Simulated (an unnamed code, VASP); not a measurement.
# Ti4HO2 in VASP and in the unnamed code

File INCAR:

```
PREC = Accurate
ENCUT = 520
EDIFF = 1E-6
ISMEAR = 0
SIGMA = 0.1
LREAL = F
LASPH = T
NELM = 200
ALGO = Normal
ISIF = 2
LWAVE = F
LCHARG = F
ISPIN = 2
MAGMOM = 0 0 0 0 0 0 1
LORBIT = 11
LMAXMIX = 4
LDIPOL = T
IDIPOL = 3
DIPOL = 0.5 0.5 0.347
GGA = PE
NBANDS = 44
GGA_COMPAT = F
NELMDL = -8
```

The input KPOINTS:

```
Automatic mesh
0
Gamma
  9 9 1
```

The input POSCAR:

```
Ti4HO2
1.0
    2.9790013127      0.0000000000      0.0000000000
   -1.4895006564      2.5798908147      0.0000000000
    0.0000000000      0.0000000000     24.3283307258
Ti O H
4 2 1
Direct
    0.3333333333      0.6666666667      0.1644173637
    0.6666666667      0.3333333333      0.2695543123
    0.3333333333      0.6666666667      0.3629877671
    0.6666666667      0.3333333333      0.4656435681
    0.0000000000      0.0000000000      0.2169858379
    0.0000000000      0.0000000000      0.4136432573
    0.6666666667      0.3333333333      0.5334657306
```

Input for the unnamed code:

```yaml
crystal:
  lattice:
    - [2.9790013127, 0.0, 0.0]
    - [-1.4895006564, 2.5798908147, 0.0]
    - [0.0, 0.0, 24.3283307258]
  atoms:
    - { symbol: Ti, position: [0.3333333333, 0.6666666667, 0.1644173637] }
    - { symbol: O, position: [0.0, 0.0, 0.2169858379] }
    - { symbol: Ti, position: [0.6666666667, 0.3333333333, 0.2695543123] }
    - { symbol: Ti, position: [0.3333333333, 0.6666666667, 0.3629877671] }
    - { symbol: O, position: [0.0, 0.0, 0.4136432573] }
    - { symbol: Ti, position: [0.6666666667, 0.3333333333, 0.4656435681] }
    - { symbol: H, position: [0.6666666667, 0.3333333333, 0.5334657306], spin: 1.0 }
basis:
  ecutwfc: 420
kpoints:
  mp_grid: { grid: [9, 9, 1] }
hamiltonian:
  xc: pbe
scf:
  occupations: { method: gaussian, width: 0.1 }
output:
  forces: true
  eigenvalues: true
  populations: true
magnetization:
  spin_polarized: true
efield:
  axis: 3
  dipole_correction: true
  ramp_width: 0.04
```

Alike in both runs: task single point; functional PBE; k mesh 9 × 9 × 1; occupations gaussian, width 0.1 eV; collinear spin.

|  | VASP | unnamed code |
| --- | --- | --- |
| version | VASP 6.6.1 | unnamed code |
| potentials or method | VASP PAW PBE potentials, release 64 (Ti_sv, O, H), cutoff 520 eV | scalar-relativistic, plane waves, PAW |
| valence electrons in the cell | 61 | 61 |

|  | VASP | unnamed code | unnamed code less VASP |
| --- | --- | --- | --- |
| gap on the k mesh at the Fermi level (eV) | none | none | - |
| rms of the force components (eV/Å) | 0.205 | 0.198 | -0.0064 |
| net moment per atom (μB) | 0.02 | 0.06 | +0.045 |
| size of the moment on the site where the two differ most (μB) | 0.00 | 0.35 | +0.349 |

Site moments also hang on the region over which each program counts them. A gap of «none» marks a metal or a gap that the smearing closes. With one functional, cell and mesh, what is left measures potentials, basis and numerics. The unnamed code's warnings: stability check not made.

Time and hardware:

- unnamed code: 42 s of wall time on 2 threads of an Intel Xeon 6975P-C (Granite Rapids), started by `dft run input.yaml --threads 2 --pin off --max-ram 6144MiB --backend cpu --events-out ev --progress --plain --runs-dir out`.

Each time is that of a single run on a host shared with other jobs, which can slow it. A time includes anything else that the run computed. The unnamed code was a development build. These times show the scale of the cost.
